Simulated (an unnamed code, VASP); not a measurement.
SiNi in VASP and in the unnamed code

Contents of INCAR:

```
PREC     = Accurate       # precision mode
ENCUT    = 520            # plane-wave cutoff, eV
EDIFF    = 1E-6           # SCF threshold, eV
ISMEAR   = 0              # smearing method
SIGMA    = 0.15           # smearing width, eV
LREAL    = Auto         
LASPH    = T              # aspherical terms in the spheres
NELM     = 80             # most SCF steps
ALGO     = Fast           # electronic algorithm
ISIF     = 2              # what is computed and relaxed
LWAVE    = F              # write WAVECAR
LCHARG   = T              # write CHGCAR
GGA      = PE             # functional
LVHAR    = T            
NBANDS   = 70             # bands
KPAR     = 4
```

File KPOINTS:

```
Automatic mesh
0
Gamma
  8 11 4
```

POSCAR

```
SiNi
1.0
   -5.1540864066      0.0000000000      0.0000000000
    0.0000000000     -3.3754900003      0.0000000000
    0.0000000000      0.0000000000     17.2394279321
Si Ni
8 8
Direct
    0.6787529608      0.2500000000      0.3533881192
    0.6787529608      0.2500000000      0.0274078147
    0.8212470392      0.7500000000      0.5163782714
    0.8212470392      0.7500000000      0.1903979670
    0.1787529608      0.2500000000      0.4615626420
    0.1787529608      0.2500000000      0.1355823375
    0.3212470392      0.7500000000      0.6245527942
    0.3212470392      0.7500000000      0.2985724897
    0.9917824239      0.7500000000      0.3874233325
    0.9917824239      0.7500000000      0.0614430280
    0.5082175761      0.2500000000      0.5504134847
    0.5082175761      0.2500000000      0.2244331802
    0.4917824239      0.7500000000      0.4275274287
    0.4917824239      0.7500000000      0.1015471242
    0.0082175761      0.2500000000      0.5905175809
    0.0082175761      0.2500000000      0.2645372765
```

Input for the unnamed code:

```yaml
crystal:
  lattice:
    - [-5.1540864066, 0.0, 0.0]
    - [0.0, -3.3754900003, 0.0]
    - [0.0, 0.0, 17.2394279321]
  atoms:
    - { symbol: Si, position: [0.6787529608, 0.25, 0.3533881192] }
    - { symbol: Si, position: [0.6787529608, 0.25, 0.0274078147] }
    - { symbol: Si, position: [0.8212470392, 0.75, 0.5163782714] }
    - { symbol: Si, position: [0.8212470392, 0.75, 0.190397967] }
    - { symbol: Si, position: [0.1787529608, 0.25, 0.461562642] }
    - { symbol: Si, position: [0.1787529608, 0.25, 0.1355823375] }
    - { symbol: Si, position: [0.3212470392, 0.75, 0.6245527942] }
    - { symbol: Si, position: [0.3212470392, 0.75, 0.2985724897] }
    - { symbol: Ni, position: [0.9917824239, 0.75, 0.3874233325] }
    - { symbol: Ni, position: [0.9917824239, 0.75, 0.061443028] }
    - { symbol: Ni, position: [0.5082175761, 0.25, 0.5504134847] }
    - { symbol: Ni, position: [0.5082175761, 0.25, 0.2244331802] }
    - { symbol: Ni, position: [0.4917824239, 0.75, 0.4275274287] }
    - { symbol: Ni, position: [0.4917824239, 0.75, 0.1015471242] }
    - { symbol: Ni, position: [0.0082175761, 0.25, 0.5905175809] }
    - { symbol: Ni, position: [0.0082175761, 0.25, 0.2645372765] }
basis:
  ecutwfc: 420
kpoints:
  mp_grid: { grid: [8, 11, 4] }
hamiltonian:
  xc: pbe
scf:
  occupations: { method: gaussian, width: 0.15 }
output:
  forces: true
  stress: true
  eigenvalues: true
```

Alike in both runs: task single point; functional PBE; k mesh 8 × 11 × 4; occupations gaussian, width 0.15 eV; no spin polarisation.

|  | VASP | unnamed code |
| --- | --- | --- |
| version | VASP 6.6.1 | unnamed code |
| potentials or method | VASP PAW PBE potentials, release 64 (Si, Ni) | scalar-relativistic, plane waves, PAW |
| plane-wave cutoff (eV) | 520 | 420 |
| valence electrons in the cell | 112 | 176 |

```csv
,VASP,unnamed code,unnamed code less VASP
gap on the k mesh at the Fermi level (eV),none,none,-
rms of the force components (eV/Å),0.262,0.267,+0.0052
```

Atom by atom the forces differ by 0.008 eV/Å (rms over components). A gap of «none» marks a metal or a gap that the smearing closes. VASP's potentials hold 112 valence electrons a cell and the unnamed code's 176, so a difference there can come from the potentials and not from the codes.

Cost of the runs:

- unnamed code: 128 s of wall time on 2 threads of an Arm Neoverse V2, started by `dft run input.yaml --threads 2 --pin off --max-ram 5120MiB --backend cpu --events-out ev --progress --plain --runs-dir out`.

Each time is that of a single run on a host shared with other jobs, which can slow it. A run may also have computed things that aren't shown. The unnamed code was a development build.
